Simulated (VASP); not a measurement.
A run of VASP 6.6.1 is set up as follows.

File INCAR:

```
SYSTEM = ZrMo59S119
ALGO     = Normal         ! electronic algorithm
EDIFF    = 1E-6           ! SCF threshold, eV
ENCUT    = 400            ! plane-wave cutoff, eV
GGA      = PE             ! functional
GGA_COMPAT= .FALSE.      
ISIF     = 2              ! what is computed and relaxed
ISMEAR   = -1             ! smearing method
LASPH    = .TRUE.         ! aspherical terms in the spheres
LCHARG   = .FALSE.        ! write CHGCAR
LREAL    = Auto         
LUSENCCL = .FALSE.      
LWAVE    = .FALSE.        ! write WAVECAR
NBANDS   = 871            ! bands
NELM     = 120            ! most SCF steps
PREC     = Accurate       ! precision mode
SIGMA    = 0.01           ! smearing width, eV
```

Contents of KPOINTS:

```
k-points
0
G
  1 1 1
  0 0 0
```

The input POSCAR:

```
ZrMo59S119
1.0
   15.6116446600      0.0000001400      0.0000000000
   -0.0000001500     16.2240970400      0.0000000000
    0.0000000000      0.0000000000     12.0827026900
Mo S Zr
59 119 1
Direct
    0.0000491321      0.2224722887      0.2513143854
    0.0999757580      0.0560510076      0.2508985016
   -0.0001518727      0.1112958703      0.7503156564
    0.0998772439      0.2779386720      0.7502233757
    0.0008637196      0.5562440226      0.2510539304
    0.1001832986      0.3894484834      0.2512713486
[... 171 lines left out ...]
    0.9001575073      0.9448754428      0.1203584196
    0.5954055634      0.5579160982      0.2508132558
```

Potentials or basis: VASP PAW PBE potentials, release 64 (Mo_sv, S, Zr_sv).

Run with:

```sh
$ cat potpaw_PBE.64/Mo_sv/POTCAR potpaw_PBE.64/S/POTCAR potpaw_PBE.64/Zr_sv/POTCAR > POTCAR
$ mpirun -np 1 vasp_gam > vasp.out
```

(1) Estimate the largest force.

(2) What does it give for the pressure?

Answers

(1) 0.017 eV/Å.

(2) 6.1 GPa.

Caveat: the k points lie up to 0.52 Å⁻¹ apart.

The PBE single point behind this (179 atoms in its input) needed 4.2 min (wall time) on one NVIDIA H100 GPU, with one MPI rank of AMD EPYC 7R13 (Zen 3). The host and GPU were shared with other jobs.
